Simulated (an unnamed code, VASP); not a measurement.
**One calculation of VCu3S4, two programs**

File INCAR:

```
PREC = Accurate ; ENCUT = 600
EDIFF = 1E-6 ; ISMEAR = 0
SIGMA = 0.05 ; LREAL = F
LASPH = T ; NELM = 200
ALGO = Normal ; ISIF = 2
LWAVE = F ; LCHARG = F
ISPIN = 2 ; MAGMOM = 0 0 0 0 0 0 0 0
LORBIT = 11 ; LMAXMIX = 4
LDAU = T ; LDAUTYPE = 2
LDAUL = 2 2 -1 ; LDAUU = 5 5 0
LDAUJ = 0 0 0 ; LDAUPRINT = 1
GGA = CA ; NBANDS = 49
GGA_COMPAT = F
```

KPOINTS

```
regular mesh
0
Gamma
  4 4 4
```

POSCAR

```
VCu3S4
1.0
    5.3790005200      0.0000000000      0.0000000000
    0.0000000000      5.3790005200      0.0000000000
    0.0000000000      0.0000000000      5.3790005200
V Cu S
1 3 4
Direct
    0.0000000000      0.0000000000      0.0000000000
    0.5000000000      0.0000000000      0.0000000000
    0.0000000000      0.5000000000      0.0000000000
    0.0000000000      0.0000000000      0.5000000000
    0.2350000000      0.2350000000      0.2350000000
    0.2350000000      0.7650000000      0.7650000000
    0.7650000000      0.7650000000      0.2350000000
    0.7650000000      0.2350000000      0.7650000000
```

Input for the unnamed code:

```yaml
crystal:
  lattice:
    - [5.37900052, 0.0, 0.0]
    - [0.0, 5.37900052, 0.0]
    - [0.0, 0.0, 5.37900052]
  atoms:
    - { symbol: V, position: [0.0, 0.0, 0.0], spin: 3.0 }
    - { symbol: Cu, position: [0.5, 0.0, 0.0], spin: -1.0 }
    - { symbol: Cu, position: [0.0, 0.5, 0.0], spin: 1.0 }
    - { symbol: Cu, position: [0.0, 0.0, 0.5], spin: -1.0 }
    - { symbol: S, position: [0.235, 0.235, 0.235] }
    - { symbol: S, position: [0.235, 0.765, 0.765] }
    - { symbol: S, position: [0.765, 0.765, 0.235] }
    - { symbol: S, position: [0.765, 0.235, 0.765] }
basis:
  ecutwfc: 420
  ecutrho_ratio: 4
kpoints:
  mp_grid: { grid: [4, 4, 4] }
hamiltonian:
  xc: lda
  hubbard:
    sites:
      - { site: 0, l: d, u_eff: 5.0, starting_ns: [{ spin: up, occupation_matrix: s0up }, { spin: down, occupation_matrix: s0down }] }
      - { site: 1, l: d, u_eff: 5.0, starting_ns: [{ spin: up, occupation_matrix: s1up }, { spin: down, occupation_matrix: s1down }] }
      - { site: 2, l: d, u_eff: 5.0, starting_ns: [{ spin: up, occupation_matrix: s2up }, { spin: down, occupation_matrix: s2down }] }
      - { site: 3, l: d, u_eff: 5.0, starting_ns: [{ spin: up, occupation_matrix: s3up }, { spin: down, occupation_matrix: s3down }] }
    occupation_matrices:
      s0up:
        matrix:
          - [0.97, 0.0, 0.0, 0.0, 0.0]
          - [0.0, 0.02, 0.0, 0.0, 0.0]
          - [0.0, 0.0, 0.97, 0.0, 0.0]
          - [0.0, 0.0, 0.0, 0.02, 0.0]
          - [0.0, 0.0, 0.0, 0.0, 0.97]
      s0down:
        matrix:
          - [0.02, 0.0, 0.0, 0.0, 0.0]
          - [0.0, 0.02, 0.0, 0.0, 0.0]
          - [0.0, 0.0, 0.02, 0.0, 0.0]
          - [0.0, 0.0, 0.0, 0.02, 0.0]
          - [0.0, 0.0, 0.0, 0.0, 0.02]
      s1up:
        matrix:
          - [0.02, 0.0, 0.0, 0.0, 0.0]
          - [0.0, 0.97, 0.0, 0.0, 0.0]
          - [0.0, 0.0, 0.97, 0.0, 0.0]
          - [0.0, 0.0, 0.0, 0.97, 0.0]
          - [0.0, 0.0, 0.0, 0.0, 0.97]
      s1down:
        matrix:
          - [0.97, 0.0, 0.0, 0.0, 0.0]
          - [0.0, 0.97, 0.0, 0.0, 0.0]
          - [0.0, 0.0, 0.97, 0.0, 0.0]
          - [0.0, 0.0, 0.0, 0.97, 0.0]
          - [0.0, 0.0, 0.0, 0.0, 0.97]
      s2up:
        matrix:
          - [0.97, 0.0, 0.0, 0.0, 0.0]
          - [0.0, 0.97, 0.0, 0.0, 0.0]
          - [0.0, 0.0, 0.97, 0.0, 0.0]
          - [0.0, 0.0, 0.0, 0.97, 0.0]
          - [0.0, 0.0, 0.0, 0.0, 0.97]
      s2down:
        matrix:
          - [0.97, 0.0, 0.0, 0.0, 0.0]
          - [0.0, 0.97, 0.0, 0.0, 0.0]
          - [0.0, 0.0, 0.02, 0.0, 0.0]
          - [0.0, 0.0, 0.0, 0.97, 0.0]
          - [0.0, 0.0, 0.0, 0.0, 0.97]
      s3up:
        matrix:
          - [0.97, 0.0, 0.0, 0.0, 0.0]
          - [0.0, 0.97, 0.0, 0.0, 0.0]
          - [0.0, 0.0, 0.02, 0.0, 0.0]
          - [0.0, 0.0, 0.0, 0.97, 0.0]
          - [0.0, 0.0, 0.0, 0.0, 0.97]
      s3down:
        matrix:
          - [0.97, 0.0, 0.0, 0.0, 0.0]
          - [0.0, 0.97, 0.0, 0.0, 0.0]
          - [0.0, 0.0, 0.97, 0.0, 0.0]
          - [0.0, 0.0, 0.0, 0.97, 0.0]
          - [0.0, 0.0, 0.0, 0.0, 0.97]
    ns_hold: { iters: 12 }
scf:
  occupations: { method: gaussian, width: 0.05 }
  lower_state_search: "off"
  max_iter: 150
output:
  forces: true
  stress: true
  eigenvalues: true
  populations: true
  hubbard:
    sites:
      - { site: 0, l: d }
      - { site: 1, l: d }
      - { site: 2, l: d }
      - { site: 3, l: d }
magnetization:
  spin_polarized: true
```

Alike in both runs: task single point; functional LDA; k mesh 4 × 4 × 4; occupations gaussian, width 0.05 eV; collinear spin; Hubbard terms V d U = 5.0 eV, Cu d U = 5.0 eV.

```csv
,VASP,unnamed code
version,VASP 6.6.1,unnamed code
potentials or method,"VASP PAW LDA potentials, release 64 (V_sv, Cu, S)","scalar-relativistic, plane waves, PAW"
plane-wave cutoff (eV),600,420
valence electrons in the cell,70,94
```

```tsv
	VASP	unnamed code	unnamed code less VASP
gap on the k mesh at the Fermi level (eV)	1.52	1.55	+0.027
least direct gap on the mesh (eV)	1.65	1.69	+0.038
pressure (GPa)	-2.5	-1.9	+0.63
rms of the force components (eV/Å)	0.025	0.087	+0.0625
```

LDA's correlation is that of Perdew and Zunger in VASP and of Perdew and Wang (1992) in the unnamed code. The programs project onto different local orbitals, so the same U acts differently, and such runs can settle in different states. Atom by atom the forces differ by 0.063 eV/Å (rms over components). VASP's potentials hold 70 valence electrons a cell and the unnamed code's 94, so a difference there can come from the potentials and not from the codes. The unnamed code's warnings: seeded moment not kept, specified occupation not kept, symmetry narrowed by occupation matrices.

Time and hardware:

- unnamed code: 43 s of wall time on 4 threads of an Arm Neoverse V2, started by `dft run input.yaml --threads 4 --pin off --max-ram 6144MiB --backend cpu --events-out ev --progress --plain --runs-dir out`.

Each run was timed once on a shared host, so it is rough. A time includes anything else that the run computed. The unnamed code was a development build. These times show the scale of the cost.
